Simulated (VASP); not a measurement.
# BaZrO3 (Pm-3m) in VASP: single point with PBE

Aim: the single point of BaZrO3 with PBE.

Everything below comes from runs of VASP 6.6.1. Logs are shortened: lines on timing, memory, paths and dates and some standing lists are left out, and cuts for length are marked.

**1. The cell of the first run**

It takes space group Pm-3m (No. 221, cubic). Conventional cell: a = 4.227 Å, b = 4.227 Å, c = 4.227 Å, α = 90.00°, β = 90.00°, γ = 90.00°. Ba (site symmetry m-3m) has 12 O at 2.99 Å and 8 Zr at 3.66 Å within 3.9 Å. Within 2.8 Å of Zr (site symmetry m-3m) lie 6 O at 2.11 Å. O (site symmetry 4/mmm) has 2 Zr at 2.11 Å within 2.8 Å.

**2. Single point, PBE**

Contents of INCAR:

```
SYSTEM = BaZrO3
PREC = Accurate
ENCUT = 600
EDIFF = 1E-6
ISMEAR = 0
SIGMA = 0.02
LREAL = .FALSE.
LASPH = .TRUE.
NELM = 120
ALGO = Normal
ISIF = 2
LWAVE = .FALSE.
LCHARG = .TRUE.
GGA = PE
LELF = .TRUE.
LVHAR = .TRUE.
NBANDS = 28
GGA_COMPAT = .FALSE.
```

Contents of KPOINTS:

```
regular mesh
0
G
  6 6 6
  0 0 0
```

Contents of POSCAR:

```
BaZrO3
1.0
    4.2272125876      0.0000000000      0.0000000000
    0.0000000000      4.2272125876      0.0000000000
    0.0000000000      0.0000000000      4.2272125876
Ba Zr O
1 1 3
Direct
    0.0000000000      0.0000000000      0.0000000000
    0.5000000000      0.5000000000      0.5000000000
    0.5000000000      0.5000000000      0.0000000000
    0.0000000000      0.5000000000      0.5000000000
    0.5000000000      0.0000000000      0.5000000000
```

Potentials or basis: VASP PAW PBE potentials, release 64 (Ba_sv, Zr_sv, O).

Started as:

```
$ cat potpaw_PBE.64/Ba_sv/POTCAR potpaw_PBE.64/Zr_sv/POTCAR potpaw_PBE.64/O/POTCAR > POTCAR
$ mpirun -np 1 vasp_std > vasp.out
```

OUTCAR:

```text
SYSTEM = BaZrO3
   PREC = Accurate
   ENCUT = 600
   EDIFF = 1E-6
   ISMEAR = 0
   LREAL = .FALSE.
   LASPH = .TRUE.
   NELM = 120
   ISIF = 2
   GGA = PE

 ion  position               nearest neighbor table
   1  0.000  0.000  0.000-   3 2.99   4 2.99   5 2.99   4 2.99   5 2.99   3 2.99   4 2.99   4 2.99
                             3 2.99   5 2.99   5 2.99   3 2.99   2 3.66   2 3.66   2 3.66   2 3.66
   2  0.500  0.500  0.500-   3 2.11   4 2.11   5 2.11   3 2.11   5 2.11   4 2.11   1 3.66   1 3.66
                             1 3.66   1 3.66   1 3.66   1 3.66   1 3.66   1 3.66
   3  0.500  0.500  0.000-   2 2.11   2 2.11   1 2.99   1 2.99   1 2.99   1 2.99
   4  0.000  0.500  0.500-   2 2.11   2 2.11   1 2.99   1 2.99   1 2.99   1 2.99
   5  0.500  0.000  0.500-   2 2.11   2 2.11   1 2.99   1 2.99   1 2.99   1 2.99

  LATTYP: Found a simple cubic cell.
 ALAT       =     4.2272125876

  Lattice vectors:

 A1 = (   4.2272125876,   0.0000000000,   0.0000000000)
 A2 = (   0.0000000000,   4.2272125876,   0.0000000000)
 A3 = (   0.0000000000,   0.0000000000,   4.2272125876)

Analysis of symmetry for initial positions (statically):
=====================================================================
 Subroutine PRICEL returns:
 Original cell was already a primitive cell.

 Routine SETGRP: Setting up the symmetry group for a
 simple cubic supercell.

 Subroutine GETGRP returns: Found 48 space group operations
 (whereof 48 operations were pure point group operations)
 out of a pool of 48 trial point group operations.

The static configuration has the point symmetry O_h .

Analysis of symmetry for dynamics (positions and initial velocities):
=====================================================================
 Subroutine PRICEL returns:
 Original cell was already a primitive cell.

 Routine SETGRP: Setting up the symmetry group for a
 simple cubic supercell.

 Subroutine GETGRP returns: Found 48 space group operations
 (whereof 48 operations were pure point group operations)
 out of a pool of 48 trial point group operations.

The dynamic configuration has the point symmetry O_h .

 Subroutine INISYM returns: Found 48 space group operations
 (whereof 48 operations are pure point group operations),
 and found     1 'primitive' translations

----------------------------------------------------------------------------------------

                                     Primitive cell

  volume of cell :      75.5374

  direct lattice vectors                    reciprocal lattice vectors
     4.227212588  0.000000000  0.000000000     0.236562505  0.000000000  0.000000000
     0.000000000  4.227212588  0.000000000     0.000000000  0.236562505  0.000000000
     0.000000000  0.000000000  4.227212588     0.000000000  0.000000000  0.236562505

  length of vectors
     4.227212588  4.227212588  4.227212588     0.236562505  0.236562505  0.236562505

  position of ions in fractional coordinates (direct lattice)
     0.000000000  0.000000000  0.000000000
     0.500000000  0.500000000  0.500000000
     0.500000000  0.500000000  0.000000000
     0.000000000  0.500000000  0.500000000
     0.500000000  0.000000000  0.500000000

  ion indices of the primitive-cell ions
   primitive index   ion index
                 1           1
                 2           2
                 3           3
                 4           4
                 5           5

----------------------------------------------------------------------------------------

 KPOINTS: regular mesh

Automatic generation of k-mesh.
 Grid dimensions read from file:
 generate k-points for:    6    6    6

 Generating k-lattice:

  Cartesian coordinates                     Fractional coordinates (reciprocal lattice)
     0.039427084  0.000000000  0.000000000     0.166666667  0.000000000  0.000000000
     0.000000000  0.039427084  0.000000000     0.000000000  0.166666667  0.000000000
     0.000000000  0.000000000  0.039427084     0.000000000  0.000000000  0.166666667

  Length of vectors
     0.039427084  0.039427084  0.039427084

  Shift w.r.t. Gamma in fractional coordinates (k-lattice)
     0.000000000  0.000000000  0.000000000

 Subroutine IBZKPT returns following result:
 ===========================================

 Found     20 irreducible k-points:

 Following reciprocal coordinates:
            Coordinates               Weight
  0.000000  0.000000  0.000000      1.000000
  0.166667  0.000000  0.000000      6.000000
  0.333333  0.000000  0.000000      6.000000
  0.500000  0.000000  0.000000      3.000000
  0.166667  0.166667  0.000000     12.000000
  0.333333  0.166667  0.000000     24.000000
[... 12 lines left out ...]
  0.500000  0.500000  0.333333      6.000000
  0.500000  0.500000  0.500000      1.000000
   k-points           NKPTS =     20   k-points in BZ     NKDIM =     20   number of bands    NBANDS=     28
   number of dos      NEDOS =    301   number of ions     NIONS =      5
   total plane-waves  NPLWV =  46656
   dimension x,y,z NGX =    36 NGY =   36 NGZ =   36
   dimension x,y,z NGXF=    72 NGYF=   72 NGZF=   72
   ions per type =               1   1   3
   NGX,Y,Z   is equivalent  to a cutoff of  14.16, 14.16, 14.16 a.u.
   NGXF,Y,Z  is equivalent  to a cutoff of  28.32, 28.32, 28.32 a.u.
 SYSTEM =  BaZrO3
   PREC   = accura    normal or accurate (medium, high low for compatibility)
   ISTART =      0    job   : 0-new  1-cont  2-samecut
   ICHARG =      2    charge: 1-file 2-atom 10-const
   ISPIN  =      1    spin polarized calculation?
   LNONCOLLINEAR =      F non collinear calculations
   LSORBIT =      F    spin-orbit coupling
   LASPH  =      T    aspherical Exc in radial PAW
   ENCUT  =  600.0 eV  44.10 Ry    6.64 a.u.   8.44  8.44  8.44*2*pi/ulx,y,z
   NELM   =    120;   NELMIN=  2; NELMDL= -5     # of ELM steps
   EDIFF  = 0.1E-05   stopping-criterion for ELM
   LREAL  =      F    real-space projection
   EDIFFG = 0.1E-04   stopping-criterion for IOM
   NSW    =      0    number of steps for IOM
   IBRION =     -1    ionic relax: 0-MD 1-quasi-New 2-CG
   NFREE  =      0    steps in history (QN), initial steepest desc. (CG)
   ISIF   =      2    stress and relaxation
   ISYM   =      2    0-nonsym 1-usesym 2-fastsym
   POTIM  = 0.5000    time-step for ionic-motion
   TEBEG  =    0.0;   TEEND  =   0.0 temperature during run
   PSTRESS=    0.0 pullay stress
   NELECT =      40.0000    total number of electrons
   NUPDOWN=      -1.0000    fix difference up-down
   EMIN   =  10.00;   EMAX   =-10.00  energy-range for DOS
   EFERMI =   0.00;   METHOD = LEGACY
   ISMEAR =     0;   SIGMA  =   0.02  broadening in eV -4-tet -1-fermi 0-gaus
   EFERMI_NEDOS =   21; number of points for ismear=-14 and -15
   IALGO  =     38    algorithm
   IMIX   =      4    mixing-type and parameters
     AMIX     =   0.40;   BMIX     =  1.00
     AMIX_MAG =   1.60;   BMIX_MAG =  1.00
  volume/ion in A,a.u.               =      15.11       101.95
  Fermi-wavevector in a.u.,A,eV,Ry     =   1.324466  2.502877 23.867470  1.754210
  Thomas-Fermi vector in A             =   2.453998
   LORBIT       =      0    0 simple, 1 ext, 2 COOP (PROOUT), +10 PAW based schemes
   GGA     = PE    functional components
   LHFCALC =     F    Hartree Fock is set to
   AEXX    =    0.0000 exact exchange contribution
   IVDW    =     0    specifies the selected vdW correction
   LEPSILON=     F    determine dielectric tensor
   LRPA    =     F    only Hartree local field effects (RPA)
 non-spin polarized calculation
 Gauss-broadening in eV      SIGMA  =   0.02
  energy-cutoff  :      600.00
  volume of cell :       75.54
 maximum number of plane-waves:      2560
 NGX is ok and might be reduce to    36
   NGX = 17   NGY = 17   NGZ = 17

 number of electron      40.0000022 magnetization

 Free energy of the ion-electron system (eV)
  ---------------------------------------------------
  ext. energy  EPLUGINS =         0.00000000
  ---------------------------------------------------
  free energy    TOTEN  =       -41.73101573 eV

  energy without entropy =      -41.73101573  energy(sigma->0) =      -41.73101573

 E-fermi :   3.7982     XC(G=0): -10.6424

 val. band max:        3.6073427895   @ k =   0.5000   0.5000   0.5000
 cond. band min:       6.7405373831   @ k =   0.0000   0.0000   0.0000
 fundamental gap:      3.1331945936
 Fermi energy:         3.7981963672

 k-point     1 :       0.0000    0.0000    0.0000
  band No.  band energies     occupation
      1     -43.5717      2.00000
      2     -21.7869      2.00000
      3     -21.6991      2.00000
      4     -21.6991      2.00000
      5     -21.6991      2.00000
      6     -12.7192      2.00000
[... 20 lines left out ...]
     27      10.7869      0.00000
     28      10.7869      0.00000

 k-point     2 :       0.1667    0.0000    0.0000
  band No.  band energies     occupation
      1     -43.5710      2.00000
      2     -21.8704      2.00000
      3     -21.6976      2.00000
      4     -21.6976      2.00000
      5     -21.6585      2.00000
      6     -12.7189      2.00000
[... 20 lines left out ...]
     27      10.7874      0.00000
     28      11.6178      0.00000

 k-point     3 :       0.3333    0.0000    0.0000
  band No.  band energies     occupation
      1     -43.5696      2.00000
      2     -21.9937      2.00000
      3     -21.6946      2.00000
      4     -21.6946      2.00000
      5     -21.6170      2.00000
      6     -12.8078      2.00000
[... 20 lines left out ...]
     27      11.0938      0.00000
     28      11.1894      0.00000

 k-point     4 :       0.5000    0.0000    0.0000
  band No.  band energies     occupation
      1     -43.5688      2.00000
      2     -22.0490      2.00000
      3     -21.6931      2.00000
      4     -21.6931      2.00000
      5     -21.6006      2.00000
      6     -12.8605      2.00000
[... 454 lines left out ...]
     27      11.7146      0.00000
     28      12.3849      0.00000

 k-point    19 :       0.5000    0.5000    0.3333
  band No.  band energies     occupation
      1     -43.5639      2.00000
      2     -21.9070      2.00000
      3     -21.9070      2.00000
      4     -21.8526      2.00000
      5     -21.6810      2.00000
      6     -11.8369      2.00000
[... 20 lines left out ...]
     27      11.9691      0.00000
     28      12.7003      0.00000

 k-point    20 :       0.5000    0.5000    0.5000
  band No.  band energies     occupation
      1     -43.5632      2.00000
      2     -21.9050      2.00000
      3     -21.9050      2.00000
      4     -21.9050      2.00000
      5     -21.6729      2.00000
      6     -11.5784      2.00000
[... 20 lines left out ...]
     27      12.5844      0.00000
     28      12.5844      0.00000

------------------------ aborting loop because EDIFF is reached ----------------------------------------

  FORCE on cell =-STRESS in cart. coord.  units (eV):
  Direction    XX          YY          ZZ          XY          YZ          ZX
  --------------------------------------------------------------------------------------
  -------------------------------------------------------------------------------------
  Total        0.3711338      0.3711338      0.3711338      0.0000000      0.0000000     -0.0000000
  in kB        7.8718872      7.8718872      7.8718872      0.0000000      0.0000000     -0.0000000
  external PRESSURE =       7.8718872 kB  Pullay stress =       0.0000000 kB

 VOLUME and BASIS-vectors are now :
 -----------------------------------------------------------------------------
  energy-cutoff  :      600.00
  volume of cell :       75.54
      direct lattice vectors                 reciprocal lattice vectors
     4.227212588  0.000000000  0.000000000     0.236562505  0.000000000  0.000000000
     0.000000000  4.227212588  0.000000000     0.000000000  0.236562505  0.000000000
     0.000000000  0.000000000  4.227212588     0.000000000  0.000000000  0.236562505

 POSITION                                       TOTAL-FORCE (eV/Angst)
 -----------------------------------------------------------------------------------
      0.00000      0.00000      0.00000         0.000000      0.000000      0.000000
      2.11361      2.11361      2.11361         0.000000      0.000000      0.000000
      2.11361      2.11361      0.00000         0.000000      0.000000      0.000000
      0.00000      2.11361      2.11361         0.000000      0.000000      0.000000
      2.11361      0.00000      2.11361         0.000000      0.000000      0.000000
 -----------------------------------------------------------------------------------
    total drift:                                0.000000      0.000000      0.000000

  FREE ENERGIE OF THE ION-ELECTRON SYSTEM (eV)
  ---------------------------------------------------
  free  energy   TOTEN  =       -41.7310157304 eV

  energy  without entropy=      -41.7310157304  energy(sigma->0) =      -41.73101573
```

It took 47 s on 1 thread of Intel Xeon (Emerald Rapids), shared host; peak memory 0.23 GiB.

What came out:

```yaml
Free_energy: -41.7310 eV
Pressure: 0.8 GPa
Band_gap_on_the_k_mesh: 3.13 eV (least direct gap 3.38 eV)
```

Caveat: spin-orbit coupling is left out, which moves the levels of the heavy elements. A k mesh can miss the band edges.
